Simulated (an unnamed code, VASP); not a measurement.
One calculation of CsBr, two programs

```xyz
2
Lattice="4.2997 0.0000 0.0000 0.0000 4.2997 0.0000 0.0000 0.0000 4.2997" Properties=species:S:1:pos:R:3 pbc="T T T"
Cs    0.0000    0.0000    0.0000
Br    2.1499    2.1499    2.1499
```

Alike in both runs: task single point; functional PBE; k mesh 6 × 6 × 6; occupations gaussian, width 0.02 eV; no spin polarisation.

|  | VASP | unnamed code |
| --- | --- | --- |
| version | VASP 6.6.1 | unnamed code |
| potentials or method | VASP PAW PBE potentials, release 64 (Cs_sv, Br), cutoff 500 eV | scalar-relativistic, plane waves, PAW |
| valence electrons in the cell | 16 | 16 |

The unnamed code gave:

```
gap on the k mesh at the Fermi level (eV) : 4.49
least direct gap on the mesh (eV)         : 4.49
pressure (GPa)                            : 0.9
```

**Question.** What did VASP give for the same quantities?

**Answer.** gap on the k mesh at the Fermi level (eV): 4.48; least direct gap on the mesh (eV): 4.48; pressure (GPa): 0.9.

The functional is the same, so the differences come from potentials, cutoffs and numerics.

Spin-orbit coupling is off throughout.

Run times:

|  | VASP | unnamed code |
| --- | --- | --- |
| wall time | not given | 1 s |
| run on | 1 core | 1 thread |
| processor | Intel Xeon 6975P-C (Granite Rapids) | AMD EPYC 7R43 (Zen 3) |
| launch command | `mpirun -np 1 vasp_std > vasp.out` | `dft run input.yaml --threads 1 --pin off --max-ram 2560MiB --backend cpu --events-out ev --progress --plain --runs-dir out` |

Each run was timed once on a shared host, so it is rough. A time includes anything else that the run computed. The unnamed code was a development build. These times show the scale of the cost.
